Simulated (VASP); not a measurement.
Write the native input for VASP 6.6.1 that does the following.

```yaml
Task: single point
Functional: PBE
Potentials_or_basis: VASP PAW PBE potentials, release 64 (In_d, O)
Cutoff: 520 eV
k_mesh: 29 × 29 × 29
Occupations: fermi-dirac, width 0.0612256 eV
Spin: no spin polarisation
Dipole_correction: no
Further_INCAR_settings: ALGO = Normal; EDIFF = 1e-06; NBANDS = 23
```

The structure of In2O (antifluorite type) lies in POSCAR:

```
In2O
1.0
    0.0000000000      3.2687405474      3.2687405474
    3.2687405474      0.0000000000      3.2687405474
    3.2687405474      3.2687405474      0.0000000000
In O
2 1
Direct
    0.2500000000      0.2500000000      0.2500000000
    0.7500000000      0.7500000000      0.7500000000
    0.0000000000      0.0000000000      0.0000000000
```

One way to write it, as run:

INCAR

```
  ALGO = Normal
  EDIFF = 1E-6
  ENCUT = 520
  GGA = PE
  ISIF = 2
  ISMEAR = -1
  LASPH = True
  LCHARG = False
  LREAL = False
  LWAVE = False
  NBANDS = 23
  NELM = 80
  PREC = Accurate
  SIGMA = 0.06122561905347299
```

KPOINTS

```
k-points
0
Gamma
  29 29 29
```

Potentials or basis: VASP PAW PBE potentials, release 64 (In_d, O).

Command:

```console
$ cat potpaw_PBE.64/In_d/POTCAR potpaw_PBE.64/O/POTCAR > POTCAR
$ mpirun -np 1 vasp_std > vasp.out
```

Results of the run:

```json
{"Pressure": "-2.2 GPa", "Band gap on the k mesh": "zero (bands 16 and 17 overlap by 1.34 eV)"}
```

Caveat: spin-orbit coupling is left out, which moves the levels of the heavy elements.

Wall time 42 min on 1 thread of Intel Xeon 8259CL, on a shared host, peak memory 0.94 GiB.
